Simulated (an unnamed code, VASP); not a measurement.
## One calculation of TlB, two programs

```
Tl B
1.0
     0.00000    3.41065    3.41065
     3.41065    0.00000    3.41065
     3.41065    3.41065    0.00000
Tl B
2 2
Direct
  0.50000 0.50000 0.50000
  0.75000 0.75000 0.75000
  0.00000 0.00000 0.00000
  0.25000 0.25000 0.25000
```

Alike in both runs: functional PBE; k mesh 12 × 12 × 12; occupations gaussian, width 0.1 eV; no spin polarisation.

The unnamed code relaxed the structure, and its values are those at the end. VASP's run is a single point on that final structure, the one shown.

|  | VASP | unnamed code |
| --- | --- | --- |
| version | VASP 6.6.1 | unnamed code |
| potentials or method | VASP PAW PBE potentials, release 64 (Tl_d, B) | scalar-relativistic, plane waves, PAW |
| plane-wave cutoff (eV) | 520 | 420 |
| valence electrons in the cell | 32 | 32 |

|  | VASP | unnamed code | unnamed code less VASP |
| --- | --- | --- | --- |
| gap on the k mesh at the Fermi level (eV) | none | none | - |
| pressure (GPa) | 0.0 | 0.0 | +0.04 |

A gap of «none» marks a metal or a gap that the smearing closes.

Spin-orbit coupling is off throughout.

Cost of the runs:

|  | unnamed code | VASP |
| --- | --- | --- |
| wall time | 45 s | not given |
| run on | 1 thread | 1 core |
| processor | Intel Xeon Platinum 8259CL (Skylake/Cascade Lake) | Intel Xeon Platinum 8488C (Sapphire Rapids) |
| launch command | `dft run input.yaml --threads 1 --pin off --max-ram 2560MiB --backend cpu --events-out ev --progress --plain --runs-dir out` | `mpirun -np 1 vasp_std > vasp.out` |

Each time is that of a single run on a shared host, so it is rough. The unnamed code's time covers its whole relaxation, of 5 steps. The unnamed code was a development build. These times show the scale of the cost.
